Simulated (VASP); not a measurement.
Here is a VASP 6.6.1 calculation.

INCAR

```
PREC = Accurate ; ENCUT = 520
EDIFF = 1E-6 ; ISMEAR = 0
SIGMA = 0.02 ; LREAL = False
LASPH = True ; NELM = 120
ALGO = Normal ; ISIF = 2
LWAVE = False ; LCHARG = True
GGA = PE ; LELF = True
LVHAR = True ; NBANDS = 67
GGA_COMPAT = False ; NELMDL = -8
```

KPOINTS

```
regular mesh
0
Gamma
  1 1 1
```

File POSCAR:

```
Ca4WF8
1.0
    5.4066000000      0.0000000000      0.0000000000
    0.0000000000      5.4066000000      0.0000000000
    0.0000000000      0.0000000000     16.0549500000
Ca F W
4 8 1
Direct
    0.0000000000      0.0000000000      0.0622860862
   -0.0301054267      0.4868723412      0.2138775892
    0.3427564458      0.0278946103      0.3665718050
    0.5000000000      0.5000000000      0.0622860862
    0.1489599748      0.7800234898      0.4660377641
    0.1523153183      0.2906445825      0.4526950878
    0.2420081012      0.2105321274      0.1704691077
    0.1815699330      0.6782617542      0.1069577295
    0.7177196390      0.7631951689      0.1537756891
    0.7850656605      0.2848977176      0.1090770759
    0.7198812562      0.3120850442      0.3272484810
    0.6732759960      0.7692825436      0.3805012161
   -0.0518906522      0.5450046240      0.4020893245
```

Potentials or basis: VASP PAW PBE potentials, release 64 (Ca_sv, F, W_sv).

Launch:

```bash
$ cat potpaw_PBE.64/Ca_sv/POTCAR potpaw_PBE.64/F/POTCAR potpaw_PBE.64/W_sv/POTCAR > POTCAR
$ mpirun -np 1 vasp_gam > vasp.out
```

**Question.** Estimate the largest force.

**Answer.** 0.482 eV/Å.

Forces in eV/Å, atoms in the order of the input:
```
Ca   0.201 -0.393 -0.052
Ca   0.054  0.008 -0.078
Ca   0.001  0.029 -0.044
Ca  -0.259  0.300 -0.274
F    0.209  0.191  0.213
F    0.135  0.022 -0.040
F    0.051 -0.178  0.100
F   -0.028 -0.040  0.118
F   -0.070 -0.024 -0.010
F   -0.102  0.004  0.185
F    0.081  0.105 -0.056
F   -0.165  0.180  0.063
W   -0.107 -0.204 -0.125
```

Caveat: the k points lie up to 1.16 Å⁻¹ apart, too coarse for converged energies, forces and pressures; there is no dipole correction, which matters where the two faces differ.

Timing: the PBE single point behind this (13 atoms in its input) took 3.6 min on one MPI rank of AMD EPYC 7R13. The host was shared, so the time is rough.
